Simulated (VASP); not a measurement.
# AlNi3 (I4/mmm) in VASP: a series of runs

The runs below take AlNi3 through single point, with PBEsol.

Program: VASP 6.6.1. These are calculated values, not measurements. Logs are shortened: lines on timing, memory, paths and dates and some standing lists are left out, and cuts for length are marked.

## Step 1: The cell of the first run

It takes space group I4/mmm (No. 139, tetragonal). Conventional cell: a = 4.069 Å, b = 4.069 Å, c = 5.294 Å, α = 90.00°, β = 90.00°, γ = 90.00°. Within 3.2 Å of Al (site symmetry 4/mmm) lie 14 Ni at 2.43 to 2.88 Å. Within 3.2 Å of Ni (site symmetry -4m2) lie 4 Al at 2.43 Å and 10 Ni at 2.43 to 2.88 Å. Within 3.2 Å of Ni (site symmetry 4/mmm) lie 8 Ni at 2.43 Å and 6 Al at 2.65 to 2.88 Å.

## Step 2: Single point, PBEsol

File INCAR:

```
SYSTEM = AlNi3
  ALGO = Fast
  EDIFF = 1E-6
  ENCUT = 520
  GGA = PS
  ISIF = 2
  ISMEAR = 0
  LASPH = .TRUE.
  LCHARG = .TRUE.
  LELF = .TRUE.
  LREAL = .FALSE.
  LVHAR = .TRUE.
  LWAVE = .FALSE.
  NBANDS = 24
  NELM = 80
  PREC = Accurate
  SIGMA = 0.15
```

File KPOINTS:

```
k-points
0
G
  16 16 16
  0 0 0
```

File POSCAR:

```
AlNi3
1.0
    0.0000000000      2.8772774075      2.6470952149
    2.8772774075      0.0000000000      2.6470952149
    2.8772774075      2.8772774075      0.0000000000
Al Ni
1 3
Direct
    0.5000000000      0.5000000000      0.5000000000
    0.2500000000      0.2500000000      0.2500000000
    0.0000000000      0.0000000000      0.0000000000
    0.7500000000      0.7500000000      0.7500000000
```

Potentials or basis: VASP PAW PBE potentials, release 64 (Al, Ni).

Launch:

```
$ cat potpaw_PBE.64/Al/POTCAR potpaw_PBE.64/Ni/POTCAR > POTCAR
$ mpirun -np 1 vasp_std > vasp.out
```

OUTCAR:

```text
SYSTEM = AlNi3
   EDIFF = 1E-6
   ENCUT = 520
   GGA = PS
   ISIF = 2
   ISMEAR = 0
   LASPH = .TRUE.
   LREAL = .FALSE.
   NELM = 80
   PREC = Accurate

 ion  position               nearest neighbor table
   1  0.500  0.500  0.500-   2 2.43   2 2.43   2 2.43   2 2.43   4 2.43   4 2.43   4 2.43   4 2.43
                             3 2.65   3 2.65   3 2.88   3 2.88   3 2.88   3 2.88
   2  0.250  0.250  0.250-   3 2.43   3 2.43   3 2.43   1 2.43   3 2.43   1 2.43   1 2.43   1 2.43
                             4 2.65   4 2.65   4 2.88   4 2.88   4 2.88   4 2.88
   3  0.000  0.000  0.000-   4 2.43   4 2.43   4 2.43   2 2.43   4 2.43   2 2.43   2 2.43   2 2.43
                             1 2.65   1 2.65   1 2.88   1 2.88   1 2.88   1 2.88
   4  0.750  0.750  0.750-   1 2.43   1 2.43   1 2.43   1 2.43   3 2.43   3 2.43   3 2.43   3 2.43
                             2 2.65   2 2.65   2 2.88   2 2.88   2 2.88   2 2.88

  LATTYP: Found a body centered tetragonal cell.
 ALAT       =     4.0690847324
 C/A-ratio  =     1.3010764774

  Lattice vectors:

 A1 = (   0.0000000000,  -2.8772774075,  -2.6470952149)
 A2 = (   0.0000000000,   2.8772774075,  -2.6470952149)
 A3 = (   2.8772774075,   0.0000000000,   2.6470952149)

Analysis of symmetry for initial positions (statically):
=====================================================================
 Subroutine PRICEL returns:
 Original cell was already a primitive cell.

 Routine SETGRP: Setting up the symmetry group for a
 body centered tetragonal supercell.

 Subroutine GETGRP returns: Found 16 space group operations
 (whereof 16 operations were pure point group operations)
 out of a pool of 16 trial point group operations.

The static configuration has the point symmetry D_4h.

Analysis of symmetry for dynamics (positions and initial velocities):
=====================================================================
 Subroutine PRICEL returns:
 Original cell was already a primitive cell.

 Routine SETGRP: Setting up the symmetry group for a
 body centered tetragonal supercell.

 Subroutine GETGRP returns: Found 16 space group operations
 (whereof 16 operations were pure point group operations)
 out of a pool of 16 trial point group operations.

The dynamic configuration has the point symmetry D_4h.

 Subroutine INISYM returns: Found 16 space group operations
 (whereof 16 operations are pure point group operations),
 and found     1 'primitive' translations

----------------------------------------------------------------------------------------

                                     Primitive cell

  volume of cell :      43.8291

  direct lattice vectors                    reciprocal lattice vectors
     0.000000000  2.877277407  2.647095215    -0.173775389  0.173775389  0.188886292
     2.877277407  0.000000000  2.647095215     0.173775389 -0.173775389  0.188886292
     2.877277407  2.877277407  0.000000000     0.173775389  0.173775389 -0.188886292

  length of vectors
     3.909710777  3.909710777  4.069084732     0.309957744  0.309957744  0.309957744

  position of ions in fractional coordinates (direct lattice)
     0.500000000  0.500000000  0.500000000
     0.250000000  0.250000000  0.250000000
     0.000000000  0.000000000  0.000000000
     0.750000000  0.750000000  0.750000000

  ion indices of the primitive-cell ions
   primitive index   ion index
                 1           1
                 2           2
                 3           3
                 4           4

----------------------------------------------------------------------------------------

 KPOINTS: k-points

Automatic generation of k-mesh.
 Grid dimensions read from file:
 generate k-points for:   16   16   16

 Generating k-lattice:

  Cartesian coordinates                     Fractional coordinates (reciprocal lattice)
    -0.010860962  0.010860962  0.011805393     0.062500000  0.000000000  0.000000000
     0.010860962 -0.010860962  0.011805393     0.000000000  0.062500000  0.000000000
     0.010860962  0.010860962 -0.011805393     0.000000000  0.000000000  0.062500000

  Length of vectors
     0.019372359  0.019372359  0.019372359

  Shift w.r.t. Gamma in fractional coordinates (k-lattice)
     0.000000000  0.000000000  0.000000000

 Subroutine IBZKPT returns following result:
 ===========================================

 Found    349 irreducible k-points:

 Following reciprocal coordinates:
            Coordinates               Weight
  0.000000  0.000000  0.000000      1.000000
  0.062500 -0.000000  0.000000      8.000000
  0.125000 -0.000000  0.000000      8.000000
  0.187500 -0.000000  0.000000      8.000000
  0.250000 -0.000000  0.000000      8.000000
  0.312500 -0.000000  0.000000      8.000000
[... 16 lines left out ...]
 -0.125000  0.062500  0.000000      8.000000
 -0.062500  0.062500  0.000000      4.000000
 [... further k-points ...]
   k-points           NKPTS =    349   k-points in BZ     NKDIM =    349   number of bands    NBANDS=     24
   number of dos      NEDOS =    301   number of ions     NIONS =      4
   total plane-waves  NPLWV =  27000
   dimension x,y,z NGX =    30 NGY =   30 NGZ =   30
   dimension x,y,z NGXF=    60 NGYF=   60 NGZF=   60
   ions per type =               1   3
   NGX,Y,Z   is equivalent  to a cutoff of  12.76, 12.76, 12.26 a.u.
   NGXF,Y,Z  is equivalent  to a cutoff of  25.51, 25.51, 24.51 a.u.
 SYSTEM =  AlNi3
   PREC   = accura    normal or accurate (medium, high low for compatibility)
   ISTART =      0    job   : 0-new  1-cont  2-samecut
   ICHARG =      2    charge: 1-file 2-atom 10-const
   ISPIN  =      1    spin polarized calculation?
   LNONCOLLINEAR =      F non collinear calculations
   LSORBIT =      F    spin-orbit coupling
   LASPH  =      T    aspherical Exc in radial PAW
   ENCUT  =  520.0 eV  38.22 Ry    6.18 a.u.   7.27  7.27  7.57*2*pi/ulx,y,z
   NELM   =     80;   NELMIN=  2; NELMDL= -5     # of ELM steps
   EDIFF  = 0.1E-05   stopping-criterion for ELM
   LREAL  =      F    real-space projection
   EDIFFG = 0.1E-04   stopping-criterion for IOM
   NSW    =      0    number of steps for IOM
   IBRION =     -1    ionic relax: 0-MD 1-quasi-New 2-CG
   NFREE  =      0    steps in history (QN), initial steepest desc. (CG)
   ISIF   =      2    stress and relaxation
   ISYM   =      2    0-nonsym 1-usesym 2-fastsym
   POTIM  = 0.5000    time-step for ionic-motion
   TEBEG  =    0.0;   TEEND  =   0.0 temperature during run
   PSTRESS=    0.0 pullay stress
   NELECT =      33.0000    total number of electrons
   NUPDOWN=      -1.0000    fix difference up-down
   EMIN   =  10.00;   EMAX   =-10.00  energy-range for DOS
   EFERMI =   0.00;   METHOD = LEGACY
   ISMEAR =     0;   SIGMA  =   0.15  broadening in eV -4-tet -1-fermi 0-gaus
   EFERMI_NEDOS =   21; number of points for ismear=-14 and -15
   IALGO  =     68    algorithm
   IMIX   =      4    mixing-type and parameters
     AMIX     =   0.40;   BMIX     =  1.00
     AMIX_MAG =   1.60;   BMIX_MAG =  1.00
  volume/ion in A,a.u.               =      10.96        73.94
  Fermi-wavevector in a.u.,A,eV,Ry     =   1.489333  2.814431 30.179255  2.218113
  Thomas-Fermi vector in A             =   2.602255
   LORBIT       =      0    0 simple, 1 ext, 2 COOP (PROOUT), +10 PAW based schemes
   GGA     = PS    functional components
   LHFCALC =     F    Hartree Fock is set to
   AEXX    =    0.0000 exact exchange contribution
   IVDW    =     0    specifies the selected vdW correction
   LEPSILON=     F    determine dielectric tensor
   LRPA    =     F    only Hartree local field effects (RPA)
 non-spin polarized calculation
 RMM-DIIS sequential band-by-band and
 Gauss-broadening in eV      SIGMA  =   0.15
  energy-cutoff  :      520.00
  volume of cell :       43.83
 maximum number of plane-waves:      1202
 NGX is ok and might be reduce to    30

 number of electron      33.0000040 magnetization

 Free energy of the ion-electron system (eV)
  ---------------------------------------------------
  ext. energy  EPLUGINS =         0.00000000
  ---------------------------------------------------
  free energy    TOTEN  =       -24.08117677 eV

  energy without entropy =      -24.04871482  energy(sigma->0) =      -24.06494579

 E-fermi :   9.8271     XC(G=0): -12.9829

 val. band max:        9.8257606101   @ k =   0.4375   0.0000   0.4375
 cond. band min:       9.8295049882   @ k =  -0.3750   0.1250   0.0000
 fundamental gap:      0.0037443781
 Fermi energy:         9.8271042031

 k-point     1 :       0.0000    0.0000    0.0000
  band No.  band energies     occupation
      1      -0.3785      2.00000
      2       6.1603      2.00000
      3       6.2695      2.00000
      4       6.3127      2.00000
      5       6.3127      2.00000
      6       6.4785      2.00000
[... 16 lines left out ...]
     23      17.1269      0.00000
     24      17.9721      0.00000

 k-point     2 :       0.0625   -0.0000    0.0000
  band No.  band energies     occupation
      1      -0.3199      2.00000
      2       6.1366      2.00000
      3       6.2229      2.00000
      4       6.3310      2.00000
      5       6.3689      2.00000
      6       6.5035      2.00000
[... 16 lines left out ...]
     23      17.3044      0.00000
     24      17.9594      0.00000

 k-point     3 :       0.1250   -0.0000    0.0000
  band No.  band energies     occupation
      1      -0.1449      2.00000
      2       6.1104      2.00000
      3       6.1660      2.00000
      4       6.2797      2.00000
      5       6.4897      2.00000
      6       6.5982      2.00000
[... 16 lines left out ...]
     23      17.5756      0.00000
     24      18.1024      0.00000
[... 514 lines left out ...]
 k-point    23 :      -0.1250    0.0625    0.0000
  band No.  band energies     occupation
      1      -0.0276      2.00000
      2       6.0353      2.00000
      3       6.0531      2.00000
      4       6.4094      2.00000
      5       6.5830      2.00000
      6       6.6163      2.00000
[... 16 lines left out ...]
     23      17.4668      0.00000
     24      17.5104      0.00000

 k-point    24 :      -0.0625    0.0625    0.0000
  band No.  band energies     occupation
      1      -0.2315      2.00000
      2       6.0804      2.00000
      3       6.1380      2.00000
      4       6.3992      2.00000
      5       6.4589      2.00000
      6       6.5278      2.00000
[... 16 lines left out ...]
     23      17.1983      0.00000
     24      17.4899      0.00000

 [... further k-points ...]

------------------------ aborting loop because EDIFF is reached ----------------------------------------

  FORCE on cell =-STRESS in cart. coord.  units (eV):
  Direction    XX          YY          ZZ          XY          YZ          ZX
  --------------------------------------------------------------------------------------
  -------------------------------------------------------------------------------------
  Total       -0.0859729     -0.0859729      0.4672061      0.0000000     -0.0000000     -0.0000000
  in kB       -3.1427438     -3.1427438     17.0787495      0.0000000     -0.0000000     -0.0000000
  external PRESSURE =       3.5977540 kB  Pullay stress =       0.0000000 kB

 VOLUME and BASIS-vectors are now :
 -----------------------------------------------------------------------------
  energy-cutoff  :      520.00
  volume of cell :       43.83
      direct lattice vectors                 reciprocal lattice vectors
     0.000000000  2.877277407  2.647095215    -0.173775389  0.173775389  0.188886292
     2.877277407  0.000000000  2.647095215     0.173775389 -0.173775389  0.188886292
     2.877277407  2.877277407  0.000000000     0.173775389  0.173775389 -0.188886292

 POSITION                                       TOTAL-FORCE (eV/Angst)
 -----------------------------------------------------------------------------------
      2.87728      2.87728      2.64710        -0.000000     -0.000000     -0.000000
      1.43864      1.43864      1.32355         0.000000      0.000000      0.000000
      0.00000      0.00000      0.00000        -0.000000     -0.000000     -0.000000
      4.31592      4.31592      3.97064        -0.000000     -0.000000     -0.000000
 -----------------------------------------------------------------------------------
    total drift:                                0.000000     -0.000000      0.000000

  FREE ENERGIE OF THE ION-ELECTRON SYSTEM (eV)
  ---------------------------------------------------
  free  energy   TOTEN  =       -24.0811767679 eV

  energy  without entropy=      -24.0487148154  energy(sigma->0) =      -24.06494579
```

It took 4.2 min on 1 thread of Intel Xeon 6975P-C (Granite Rapids), shared host; peak memory 0.4 GiB.

What came out:

```yaml
Free_energy: -24.0812 eV
Pressure: 0.4 GPa
Band_gap_on_the_k_mesh: zero (an odd number of electrons rules out a gap without spin polarisation)
```

Caveat: the PAW data sets were made with another functional, which shifts forces and pressure a little. Spin polarisation is off, so any magnetic state and its effect on volume and gap are missing.

## Step 3: Single point, PBEsol

File INCAR:

```
SYSTEM = AlNi3
ALGO = Fast
EDIFF = 1E-7
ENCUT = 520
GGA = PS
ISIF = 2
ISMEAR = 0
LASPH = .TRUE.
LCHARG = .TRUE.
LELF = .TRUE.
LREAL = .FALSE.
LVHAR = .TRUE.
LWAVE = .FALSE.
NBANDS = 24
NELM = 60
PREC = Accurate
SIGMA = 0.15
```

KPOINTS is that of step 2.

File POSCAR:

```
AlNi3
1.0
    0.0000000000      2.7108997012      2.9819896713
    2.7108997012      0.0000000000      2.9819896713
    2.7108997012      2.7108997012      0.0000000000
Al Ni
1 3
Direct
    0.5000000000      0.5000000000      0.5000000000
    0.2500000000      0.2500000000      0.2500000000
    0.0000000000      0.0000000000      0.0000000000
    0.7500000000      0.7500000000      0.7500000000
```

Potentials or basis: VASP PAW PBE potentials, release 64 (Al, Ni).

Launch:

```
$ cat potpaw_PBE.64/Al/POTCAR potpaw_PBE.64/Ni/POTCAR > POTCAR
$ mpirun -np 1 vasp_std > vasp.out
```

OUTCAR:

```text
SYSTEM = AlNi3
   EDIFF = 1E-7
   ENCUT = 520
   GGA = PS
   ISIF = 2
   ISMEAR = 0
   LASPH = .TRUE.
   LREAL = .FALSE.
   NELM = 60
   PREC = Accurate

 ion  position               nearest neighbor table
   1  0.500  0.500  0.500-   2 2.43   4 2.43   2 2.43   2 2.43   2 2.43   4 2.43   4 2.43   4 2.43
                             3 2.71   3 2.71   3 2.71   3 2.71   3 2.98   3 2.98
   2  0.250  0.250  0.250-   1 2.43   3 2.43   3 2.43   3 2.43   3 2.43   1 2.43   1 2.43   1 2.43
[... 856 lines left out ...]
  Direction    XX          YY          ZZ          XY          YZ          ZX
  --------------------------------------------------------------------------------------
  -------------------------------------------------------------------------------------
  Total       -0.2066787     -0.2066787      0.5063909      0.0000000     -0.0000000      0.0000000
  in kB       -7.5551521     -7.5551521     18.5111533      0.0000000     -0.0000000      0.0000000
  external PRESSURE =       1.1336164 kB  Pullay stress =       0.0000000 kB

 VOLUME and BASIS-vectors are now :
 -----------------------------------------------------------------------------
  energy-cutoff  :      520.00
  volume of cell :       43.83
      direct lattice vectors                 reciprocal lattice vectors
     0.000000000  2.710899701  2.981989671    -0.184440612  0.184440612  0.167673284
     2.710899701  0.000000000  2.981989671     0.184440612 -0.184440612  0.167673284
     2.710899701  2.710899701  0.000000000     0.184440612  0.184440612 -0.167673284

 POSITION                                       TOTAL-FORCE (eV/Angst)
 -----------------------------------------------------------------------------------
      2.71090      2.71090      2.98199         0.000000     -0.000000     -0.000000
      1.35545      1.35545      1.49099        -0.000000     -0.000000     -0.000000
      0.00000      0.00000      0.00000         0.000000     -0.000000     -0.000000
      4.06635      4.06635      4.47298         0.000000      0.000000      0.000000
 -----------------------------------------------------------------------------------
    total drift:                                0.000000     -0.000000      0.000000

  FREE ENERGIE OF THE ION-ELECTRON SYSTEM (eV)
  ---------------------------------------------------
  free  energy   TOTEN  =       -24.1108221622 eV

  energy  without entropy=      -24.0809559944  energy(sigma->0) =      -24.09588908
```

stdout:

```text
POSCAR found type information on POSCAR AlNi
 POSCAR found :  2 types and       4 ions
 scaLAPACK will be used
 -----------------------------------------------------------------------------
|                                                                             |
|                                                                             |
|     You enforced a specific xc type in the INCAR file but a different       |
|     I HOPE YOU KNOW WHAT YOU ARE DOING!                                     |
|                                                                             |
 -----------------------------------------------------------------------------

 LDA part: xc-table for (Slater+PW92), standard interpolation
 POSCAR, INCAR and KPOINTS ok, starting setup
 FFT: planning ... GRIDC
 FFT: planning ... GRID_SOFT
 FFT: planning ... GRID
 WAVECAR not read
 entering main loop
WARNING in EDDRMM: call to ZHEGV failed, returncode =   8  4     24
WARNING in EDDRMM: call to ZHEGV failed, returncode =   8  4     24
```

Wall time 3.9 min (1 thread of Intel Xeon 6975P-C (Granite Rapids), shared host); peak memory 0.41 GiB.

What came out:

```yaml
Free_energy: -24.1108 eV
Pressure: 0.1 GPa
Band_gap_on_the_k_mesh: zero (an odd number of electrons rules out a gap without spin polarisation)
```

Stress tensor (GPa, compression positive):
```
-0.76  0.00  0.00
 0.00 -0.76  0.00
 0.00  0.00  1.85
```

Levels at points of the mesh, in eV from the Fermi level:
```
           k point  band 13  band 14  band 15  band 16  band 17  band 18  band 19  band 20
(0.00, 0.00, 0.00)    -0.69    -0.67    -0.43    -0.40     5.11     5.43     5.43     5.69
(0.50, 0.00, 0.00)    -0.72    -0.69    -0.62    -0.33    -0.10     3.62     4.35     4.81
(0.50, 0.50, 0.00)    -0.72    -0.54    -0.49    -0.42    -0.39    -0.26    -0.26     4.94
(0.50, 0.00, 0.50)    -1.07    -1.03    -0.52    -0.51    -0.38    -0.33     0.26     4.06
```

Caveat: the PAW data sets were made with another functional, which shifts forces and pressure a little.
